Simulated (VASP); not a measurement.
Here is a VASP 6.6.1 calculation.

POSCAR

```
NaCl
1.0
    4.0276379069      0.0000000000      0.0000000000
    0.0000000000      4.0276379069      0.0000000000
    0.0000000000      0.0000000000      5.6959401158
Na Cl
2 2
Direct
    0.0000000000      0.0000000000      0.0000000000
    0.5000000000      0.5000000000      0.5000000000
    0.5000000000      0.5000000000      0.0000000000
    0.0000000000      0.0000000000      0.5000000000
```

Contents of INCAR.step1:

```
ALGO     = Normal         # electronic algorithm
EDIFF    = 1E-5           # SCF threshold, eV
ENCUT    = 550            # plane-wave cutoff, eV
GGA      = PE             # functional
GGA_COMPAT= False        
ISMEAR   = 0              # smearing method
LASPH    = True           # aspherical terms in the spheres
LCHARG   = False          # write CHGCAR
LREAL    = False          # projectors in reciprocal space
LWAVE    = True           # write WAVECAR
NBANDS   = 22             # bands
NELM     = 120            # most SCF steps
PREC     = Accurate       # precision mode
SIGMA    = 0.02           # smearing width, eV
```

File INCAR.step2:

```
ALGO     = Normal         # electronic algorithm
EDIFF    = 1E-6           # SCF threshold, eV
ENCUT    = 550            # plane-wave cutoff, eV
GGA_COMPAT= False        
ISIF     = 2              # what is computed and relaxed
ISMEAR   = 0              # smearing method
ISTART   = 1            
LASPH    = True           # aspherical terms in the spheres
LCHARG   = False          # write CHGCAR
LMIXTAU  = True         
LREAL    = False          # projectors in reciprocal space
LWAVE    = False          # write WAVECAR
METAGGA  = R2SCAN         # meta-GGA
NBANDS   = 22             # bands
NELM     = 120            # most SCF steps
PREC     = Accurate       # precision mode
SIGMA    = 0.02           # smearing width, eV
```

KPOINTS

```
k-points
0
Gamma
  6 6 4
```

Potentials or basis: VASP PAW PBE potentials, release 64 (Na_pv, Cl).

The run is started by

```console
$ cat potpaw_PBE.64/Na_pv/POTCAR potpaw_PBE.64/Cl/POTCAR > POTCAR
$ cp INCAR.step1 INCAR
$ mpirun -np 1 vasp_std > vasp.out
$ cp INCAR.step2 INCAR
$ mpirun -np 1 vasp_std > vasp.out
```

(1) Estimate the pressure.

(2) Estimate the band gap on the k mesh.

## Answers

(1) -1.3 GPa.

(2) 5.80 eV.

Caveat: the PAW data sets were made with another functional, which shifts forces and pressure a little.

Time and hardware: the r2SCAN single point behind this (4 atoms in its input) took 2.8 min of wall time on one MPI rank of Intel Xeon 8481C. The host was shared, so the time is rough.
